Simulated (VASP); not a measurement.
Wanted: the native input for a VASP 6.6.1 run.

```yaml
Task: single point
Functional: LDA
Potentials_or_basis: VASP PAW LDA potentials, release 64 (Ba_sv, Ti_sv, O_h)
Cutoff: 1340 eV
k_mesh: 6 × 6 × 6
Occupations: fermi-dirac, width 0.02 eV
Spin: no spin polarisation
Dipole_correction: no
Further_INCAR_settings: ALGO = Normal; EDIFF = 1e-06; NBANDS = 28
```

The structure of BaTiO3 lies in POSCAR:

```
BaTiO3
1.0
    3.9229319650      0.0000000000      0.0000000000
    0.0000000000      2.7943851004      2.7992997216
    0.0000000000     -2.7943851004      2.7992997216
Ba Ti O
1 1 3
Direct
    0.0000000000      0.0051661922      0.0051661922
    0.5000000000      0.5153956684      0.5153956684
    0.0000000000      0.4932200566      0.4932200566
    0.5000000000      0.4944592151      0.9886388678
    0.5000000000      0.9886388678      0.4944592151
```

These files were run (other wordings do the same):

INCAR

```
  PREC = Accurate
  ENCUT = 1340
  EDIFF = 1E-6
  ISMEAR = -1
  SIGMA = 0.02
  LREAL = False
  LASPH = True
  NELM = 120
  ALGO = Normal
  ISIF = 2
  LWAVE = False
  LCHARG = False
  GGA = CA
  NBANDS = 28
  GGA_COMPAT = False
```

KPOINTS

```
regular mesh
0
Gamma
  6 6 6
```

Potentials or basis: VASP PAW LDA potentials, release 64 (Ba_sv, Ti_sv, O_h).

Launch:

```bash
$ cat potpaw_LDA.64/Ba_sv/POTCAR potpaw_LDA.64/Ti_sv/POTCAR potpaw_LDA.64/O_h/POTCAR > POTCAR
$ mpirun -np 1 vasp_std > vasp.out
```

It gave:

```yaml
Pressure: 2.2 GPa
Largest_force: 0.059 eV/Å
Band_gap_on_the_k_mesh: 1.97 eV (least direct gap 2.21 eV)
```

Caveat: spin-orbit coupling is left out, which moves the levels of the heavy elements.

Run time: 4 min on 1 thread of Intel(R) Xeon(R) Platinum 8559C (Emerald Rapids), on a shared host, peak memory 0.52 GiB.
